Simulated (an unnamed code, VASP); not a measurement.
# GeSb3O2 in VASP and in the unnamed code

INCAR

```
ALGO = Normal
EDIFF = 1E-6
EDIFFG = -0.04
ENCUT = 600
GGA = PE
IBRION = 2
ISIF = 3
ISMEAR = 0
LASPH = T
LCHARG = F
LREAL = F
LWAVE = F
NELM = 100
NSW = 90
PREC = Accurate
SIGMA = 0.1
```

File KPOINTS:

```
k-points
0
Gamma
  6 6 4
```

Contents of POSCAR:

```
GeSb3O2
1.0
    4.6772771465      0.0000000000      0.0000000000
   -2.3386385733      4.0506408294      0.0000000000
    0.0000000000      0.0000000000      6.1623166609
Ge Sb O
1 3 2
Direct
    0.6666666667      0.3333333333      0.0000000000
    0.6666666667      0.3333333333      0.5000000000
    0.0000000000      0.0000000000      0.0000000000
    0.0000000000      0.0000000000      0.5000000000
    0.3333333333      0.6666666667      0.2605000992
    0.3333333333      0.6666666667      0.7394999008
```

Input for the unnamed code:

```yaml
crystal:
  lattice:
    - [4.6772771465, 0.0, 0.0]
    - [-2.3386385733, 4.0506408294, 0.0]
    - [0.0, 0.0, 6.1623166609]
  atoms:
    - { symbol: Ge, position: [0.6666666667, 0.3333333333, 0.0] }
    - { symbol: Sb, position: [0.6666666667, 0.3333333333, 0.5] }
    - { symbol: Sb, position: [0.0, 0.0, 0.0] }
    - { symbol: Sb, position: [0.0, 0.0, 0.5] }
    - { symbol: O, position: [0.3333333333, 0.6666666667, 0.2605000992] }
    - { symbol: O, position: [0.3333333333, 0.6666666667, 0.7394999008] }
basis:
  ecutwfc: 420
kpoints:
  mp_grid: { grid: [6, 6, 4] }
hamiltonian:
  xc: pbe
scf:
  occupations: { method: gaussian, width: 0.1 }
  lower_state_search: "off"
output:
  forces: true
  stress: true
  eigenvalues: true
relax:
  adjacent_minimum: "off"
  f_tol: 0.04
  max_steps: 70
  cell: { stress_tol: 0.4 }
```

Change from the starting cell: species swapped into the La2CuSi3 type (P-6m2, No. 187).

Alike in both runs: task relaxation of cell and atoms; functional PBE; k mesh 6 × 6 × 4; occupations gaussian, width 0.1 eV; no spin polarisation.

|  | VASP | unnamed code |
| --- | --- | --- |
| version | VASP 6.6.1 | unnamed code |
| potentials or method | VASP PAW PBE potentials, release 64 (Ge_d, Sb, O) | scalar-relativistic, plane waves, PAW |
| plane-wave cutoff (eV) | 600 | 420 |
| valence electrons in the cell | 41 | 71 |

```csv
,VASP,unnamed code,unnamed code less VASP
"gap on the k mesh at the Fermi level, each at its own relaxed structure (eV)",none,none,-
relaxed volume (Å³/atom),19.15,19.25,+0.092
relaxed length of the cell vector where the two differ most in proportion (Å),5.951,5.972,+0.0211
```

A gap of «none» marks a metal or a gap that the smearing closes. VASP's potentials hold 41 valence electrons a cell and the unnamed code's 71, so a difference there can come from the potentials and not from the codes.

Spin-orbit coupling is off throughout.

Time and hardware:

- unnamed code: 66 s of wall time on 1 thread of an Intel Xeon at 2.7 GHz, started by `dft run input.yaml --threads 1 --pin off --max-ram 2560MiB --backend cpu --events-out ev --progress --plain --runs-dir out`.

Each time is that of a single run on a shared host, so it is rough. The unnamed code's time covers its whole relaxation, of 5 steps. The unnamed code was a development build.
